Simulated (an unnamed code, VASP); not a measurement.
# Na2IBr: VASP beside the unnamed code

```
Br I Na
1.0
     2.19624    1.26800    7.16364
    -2.19624    1.26800    7.16364
     0.00000   -2.53600    7.16364
Br I Na
1 1 2
Direct
  0.00000 0.00000 0.00000
  0.50000 0.50000 0.50000
  0.25626 0.25626 0.25626
  0.74374 0.74374 0.74374
```

Alike in both runs: task single point; functional r2SCAN; k mesh 6 × 6 × 6; no spin polarisation.

|  | VASP | unnamed code |
| --- | --- | --- |
| version | VASP 6.6.1 | unnamed code |
| potentials or method | VASP PAW PBE potentials, release 64 (Br, I, Na_pv) | plane waves, PAW |
| plane-wave cutoff (eV) | 520 | 500 |
| occupations | gaussian, width 0.01 eV | fixed |
| valence electrons in the cell | 28 | 42 |

|  | VASP | unnamed code | unnamed code less VASP |
| --- | --- | --- | --- |
| gap on the k mesh at the Fermi level (eV) | 4.06 | 4.05 | -0.011 |
| pressure (GPa) | -0.1 | 0.0 | +0.11 |
| rms of the force components (eV/Å) | 0.005 | 0.001 | -0.0039 |

VASP's potentials were made for PBE, not for r2SCAN. Atom by atom the forces differ by 0.007 eV/Å (rms over components). VASP's potentials hold 28 valence electrons a cell and the unnamed code's 42, so a difference there can come from the potentials and not from the codes.

Neither program's run includes spin-orbit coupling.

Time and hardware:

|  | VASP | unnamed code |
| --- | --- | --- |
| wall time | not given | 5.5 s |
| run on | 1 core | 2 threads |
| processor | Intel Xeon 6975P-C (Granite Rapids) | Arm Neoverse V2 |
| launch command | `mpirun -np 1 vasp_std > vasp.out` | `dft run input.yaml --threads 2 --pin off --max-ram 2764MiB --backend cpu --events-out ev --progress --plain --runs-dir out` |

Each time is that of a single run on a shared host, so it is rough. A run may also have computed things that aren't shown. The unnamed code was a development build. These times show the scale of the cost.
